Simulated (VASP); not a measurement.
# TaN (P6_3mc) in VASP: further runs, part 2 of 2

VASP 6.6.1. The steps go on from the part before.

**4. Single point, PBE**

The input, INCAR:

```
SYSTEM = TaN
  ALGO = Normal
  EDIFF = 1E-6
  ENCUT = 520
  GGA = PE
  ISIF = 2
  ISMEAR = 0
  LASPH = .True.
  LCHARG = .True.
  LELF = .True.
  LREAL = .False.
  LVHAR = .True.
  LWAVE = .False.
  NBANDS = 24
  NELM = 80
  PREC = Accurate
  SIGMA = 0.15
```

The input, KPOINTS:

```
k-points
0
Gamma
  15 15 8
  0 0 0
```

The input, POSCAR:

```
TaN
1.0
    3.0337489470      0.0000000000      0.0000000000
   -1.5168744735      2.6273036568      0.0000000000
    0.0000000000      0.0000000000      6.5603309571
Ta N
2 2
Direct
    0.3333333333      0.6666666667      0.0304880884
    0.6666666667      0.3333333333      0.5304880884
    0.3333333333      0.6666666667      0.3545119116
    0.6666666667      0.3333333333      0.8545119116
```

Potentials or basis: VASP PAW PBE potentials, release 64 (Ta_pv, N).

Launch:

```console
> cat potpaw_PBE.64/Ta_pv/POTCAR potpaw_PBE.64/N/POTCAR > POTCAR
> mpirun -np 1 vasp_std > vasp.out
```

OUTCAR:

```text
SYSTEM = TaN
   EDIFF = 1E-6
   ENCUT = 520
   GGA = PE
   ISIF = 2
   ISMEAR = 0
   LASPH = .True.
   LREAL = .False.
   NELM = 80
   PREC = Accurate

 ion  position               nearest neighbor table
   1  0.333  0.667  0.030-   4 2.10   4 2.10   4 2.10   3 2.13
   2  0.667  0.333  0.530-   3 2.10   3 2.10   3 2.10   4 2.13
   3  0.333  0.667  0.355-   2 2.10   2 2.10   2 2.10   1 2.13
   4  0.667  0.333  0.855-   1 2.10   1 2.10   1 2.10   2 2.13

  LATTYP: Found a hexagonal cell.
 ALAT       =     3.0337489470
 C/A-ratio  =     2.1624501802

  Lattice vectors:

 A1 = (   3.0337489470,   0.0000000000,   0.0000000000)
 A2 = (  -1.5168744735,   2.6273036568,   0.0000000000)
 A3 = (   0.0000000000,   0.0000000000,   6.5603309571)

Analysis of symmetry for initial positions (statically):
=====================================================================
 Subroutine PRICEL returns:
 Original cell was already a primitive cell.

 Routine SETGRP: Setting up the symmetry group for a
 hexagonal supercell.
[... 170 lines left out ...]
  free energy    TOTEN  =       -42.89584849 eV

  energy without entropy =      -42.88283064  energy(sigma->0) =      -42.88933956

 E-fermi :   6.1190     XC(G=0): -12.1369

 val. band max:        6.1137443469   @ k =   0.0667   0.0667   0.5000
 cond. band min:       6.1241354096   @ k =   0.0667   0.0667   0.3750
 fundamental gap:      0.0103910627
 Fermi energy:         6.1190356940

 k-point     1 :       0.0000    0.0000    0.0000
  band No.  band energies     occupation
      1     -29.1387      2.00000
      2     -28.9284      2.00000
      3     -28.5738      2.00000
      4     -28.5738      2.00000
      5     -28.5611      2.00000
      6     -28.5611      2.00000
[... 637 lines left out ...]
     23      12.3393      0.00000
     24      12.6513      0.00000

 [... further k-points ...]

------------------------ aborting loop because EDIFF is reached ----------------------------------------

  FORCE on cell =-STRESS in cart. coord.  units (eV):
  Direction    XX          YY          ZZ          XY          YZ          ZX
  --------------------------------------------------------------------------------------
  -------------------------------------------------------------------------------------
  Total        3.6535559      3.6535559     -9.0347064      0.0000000      0.0000000      0.0000000
  in kB      111.9465404    111.9465404   -276.8273339      0.0000000      0.0000000      0.0000000
  external PRESSURE =     -17.6447510 kB  Pullay stress =       0.0000000 kB

 VOLUME and BASIS-vectors are now :
 -----------------------------------------------------------------------------
  energy-cutoff  :      520.00
  volume of cell :       52.29
      direct lattice vectors                 reciprocal lattice vectors
     3.033748947  0.000000000  0.000000000     0.329625166  0.190309178  0.000000000
    -1.516874473  2.627303657  0.000000000     0.000000000  0.380618357  0.000000000
     0.000000000  0.000000000  6.560330957     0.000000000  0.000000000  0.152431334

 POSITION                                       TOTAL-FORCE (eV/Angst)
 -----------------------------------------------------------------------------------
     -0.00000      1.75154      0.20001         0.000000      0.000000      1.449816
      1.51687      0.87577      3.48018        -0.000000      0.000000      1.449816
     -0.00000      1.75154      2.32572        -0.000000      0.000000     -1.449816
      1.51687      0.87577      5.60588         0.000000     -0.000000     -1.449816
 -----------------------------------------------------------------------------------
    total drift:                               -0.000000      0.000000      0.000634

  FREE ENERGIE OF THE ION-ELECTRON SYSTEM (eV)
  ---------------------------------------------------
  free  energy   TOTEN  =       -42.8958484860 eV

  energy  without entropy=      -42.8828306376  energy(sigma->0) =      -42.88933956
```

OSZICAR:

```text
N       E                     dE             d eps       ncg     rms          rms(c)
DAV:   1     0.266642691422E+03    0.26664E+03   -0.17528E+04  6480   0.137E+03
DAV:   2    -0.359793098202E+02   -0.30262E+03   -0.28844E+03  7792   0.396E+02
DAV:   3    -0.494303150175E+02   -0.13451E+02   -0.13247E+02  8176   0.813E+01
DAV:   4    -0.496050158867E+02   -0.17470E+00   -0.17437E+00  7400   0.978E+00
DAV:   5    -0.496078169263E+02   -0.28010E-02   -0.27996E-02  8496   0.104E+00    0.316E+01
DAV:   6    -0.433926752794E+02    0.62151E+01   -0.30227E+01  8152   0.354E+01    0.127E+01
DAV:   7    -0.429715771151E+02    0.42110E+00   -0.23328E+00  7712   0.101E+01    0.885E+00
DAV:   8    -0.429004715558E+02    0.71106E-01   -0.31877E-01  8080   0.461E+00    0.127E+00
DAV:   9    -0.428960491516E+02    0.44224E-02   -0.18893E-02  7688   0.977E-01    0.253E-01
DAV:  10    -0.428958746294E+02    0.17452E-03   -0.18089E-03  8240   0.350E-01    0.106E-01
DAV:  11    -0.428958456302E+02    0.28999E-04   -0.11139E-04  7744   0.795E-02    0.216E-02
DAV:  12    -0.428958485757E+02   -0.29454E-05   -0.79326E-06  7776   0.221E-02    0.330E-03
DAV:  13    -0.428958484860E+02    0.89643E-07   -0.37284E-07  4888   0.583E-03
   1 F= -.42895848E+02 E0= -.42889340E+02  d E =-.130178E-01
```

It took 52 s on 1 thread of Intel Xeon 6975P-C (Granite Rapids), shared host; peak memory 0.28 GiB.

Results:

```yaml
Free_energy: -42.8958 eV
Pressure: -1.8 GPa
Largest_force: 1.450 eV/Å
Band_gap_on_the_k_mesh: zero (filled and empty bands touch)
```

Forces on the atoms (eV/Å):
```
Ta   0.000  0.000  1.450
Ta   0.000  0.000  1.450
N    0.000  0.000 -1.450
N    0.000  0.000 -1.450
```

Stress tensor (GPa, compression positive):
```
 11.19   0.00   0.00
  0.00  11.19   0.00
  0.00   0.00 -27.68
```

Caveat: the cell differs from its parent crystal (strain +e along x and -e along y +0.0000, strain +e along z and -e/2 along x and y +0.0750); the stress differs along the axes, from -28 to 11 GPa; spin-orbit coupling is left out, which moves the levels of the heavy elements; forces of over 1 eV/Å act on the atoms, so gaps and moduli don't describe the material at rest.

**5. Single point, PBE**

The input, INCAR:

```
ALGO = Normal
EDIFF = 1E-6
ENCUT = 520
GGA = PE
ISIF = 2
ISMEAR = 0
LASPH = True
LCHARG = False
LREAL = False
LWAVE = False
NBANDS = 24
NELM = 60
PREC = Accurate
SIGMA = 0.15
```

The input, KPOINTS:

```
k-points
0
Gamma
  15 15 8
```

The input, POSCAR:

```
TaN
1.0
    2.9155509360      0.0000000000      0.0000000000
   -1.4577754680      2.5249411766      0.0000000000
    0.0000000000      0.0000000000      7.0180284658
Ta N
2 2
Direct
    0.3333333333      0.6666666667      0.0304880884
    0.6666666667      0.3333333333      0.5304880884
    0.3333333333      0.6666666667      0.3545119116
    0.6666666667      0.3333333333      0.8545119116
```

Launch:

```console
> cat potpaw_PBE.64/Ta_pv/POTCAR potpaw_PBE.64/N/POTCAR > POTCAR
> mpirun -np 1 vasp_std > vasp.out
```

It took 58 s on 1 thread of Intel Xeon 6975P-C (Granite Rapids), shared host; peak memory 0.28 GiB.

Results (log left out):

```yaml
Free_energy: -41.6416 eV
Pressure: 3.1 GPa
Largest_force: 1.844 eV/Å
Band_gap_on_the_k_mesh: 0.11 eV (least direct gap 0.53 eV)
```

Forces on the atoms (eV/Å):
```
Ta   0.000  0.000  1.844
Ta   0.000  0.000  1.844
N    0.000  0.000 -1.844
N    0.000  0.000 -1.844
```

Stress tensor (GPa, compression positive):
```
 25.73   0.00   0.00
  0.00  25.73   0.00
  0.00   0.00 -42.22
```

Levels at points of the mesh, in eV from the valence-band top:
```csv
k point,band 13,band 14,band 15,band 16,band 17,band 18,band 19,band 20
"(0.00, 0.00, 0.00)",-2.86,-2.86,-1.03,-0.08,1.54,1.54,2.53,2.53
"(0.00, 0.00, 0.50)",-3.05,-3.05,-0.33,-0.33,1.94,1.94,1.94,1.94
```

Caveat: the cell differs from its parent crystal (strain +e along x and -e along y +0.0000, strain +e along z and -e/2 along x and y +0.1500); the stress differs along the axes, from -42 to 26 GPa; spin-orbit coupling is left out, which moves the levels of the heavy elements; forces of over 1 eV/Å act on the atoms, so gaps and moduli don't describe the material at rest. A k mesh can miss the band edges.

**6. Overview**

```csv
cell,gap on the mesh (eV),pressure (GPa),largest force (eV/Å)
"a = 3.388, b = 3.388, c = 5.187 Å, angles 90.0, 90.0, 120.0°, 4 atoms",none,39.3,10.33
"a = 3.270, b = 3.270, c = 5.645 Å, angles 90.0, 90.0, 120.0°, 4 atoms",none,13.1,3.40
"a = 3.034, b = 3.034, c = 6.560 Å, angles 90.0, 90.0, 120.0°, 4 atoms",none,-1.8,1.45
"a = 2.916, b = 2.916, c = 7.018 Å, angles 90.0, 90.0, 120.0°, 4 atoms",0.11,3.1,1.84
```

Alike in all rows: task single point; level PBE; potentials or basis VASP PAW PBE potentials, release 64 (Ta_pv, N); no spin polarisation; k mesh 15 × 15 × 8; cutoff (eV) 520; smearing gaussian 0.15 eV.

Caveats: spin-orbit coupling is left out, which moves the levels of the heavy elements; forces of over 1 eV/Å act on the atoms, so gaps and moduli don't describe the material at rest; the stress differs along the axes, from -4 to 127 GPa (at least some runs); the stress differs along the axes, from -5 to 50 GPa (at least some runs); the stress differs along the axes, from -28 to 11 GPa (at least some runs); the stress differs along the axes, from -42 to 26 GPa (at least some runs).

Total energies depend on the potentials used, so only differences within one code and one set of settings carry meaning.

The gap in the log of VASP goes by the Fermi energy; the results here count the filled bands.